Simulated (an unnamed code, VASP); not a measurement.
# LaB6: VASP beside the unnamed code

```
La B
1.0
     4.12985    0.00000    0.00000
     0.00000    4.12985    0.00000
     0.00000    0.00000    4.12985
La B
1 6
Direct
  0.00000 0.00000 0.00000
  0.19967 0.50000 0.50000
  0.50000 0.19967 0.50000
  0.80033 0.50000 0.50000
  0.50000 0.80033 0.50000
  0.50000 0.50000 0.19967
  0.50000 0.50000 0.80033
```

Alike in both runs: functional PBEsol; k mesh 8 × 8 × 8; occupations gaussian, width 0.1 eV; no spin polarisation.

The unnamed code relaxed the structure, and its values are those at the end. VASP's run is a single point on that final structure, the one shown.

|  | VASP | unnamed code |
| --- | --- | --- |
| version | VASP 6.6.1 | unnamed code |
| potentials or method | VASP PAW PBE potentials, release 64 (La, B) | scalar-relativistic, plane waves, PAW |
| plane-wave cutoff (eV) | 520 | 420 |
| valence electrons in the cell | 29 | 29 |

```csv
,VASP,unnamed code,unnamed code less VASP
gap on the k mesh at the Fermi level (eV),none,none,-
pressure (GPa),0.1,0.0,-0.13
rms of the force components (eV/Å),0.015,0.001,-0.0150
```

VASP's potentials were made for PBE, not for PBEsol. A gap of «none» marks a metal or a gap that the smearing closes.

Spin-orbit coupling is off throughout.

Cost of the runs:

- unnamed code: 16 s of wall time on 2 threads of an Intel Xeon at 2.7 GHz, started by `dft run input.yaml --threads 2 --pin off --max-ram 5120MiB --backend cpu --events-out ev --progress --plain --runs-dir out`.

Each run was timed once on a shared host, so it is rough. The unnamed code's time covers its whole relaxation, of 6 steps. The unnamed code was a development build.
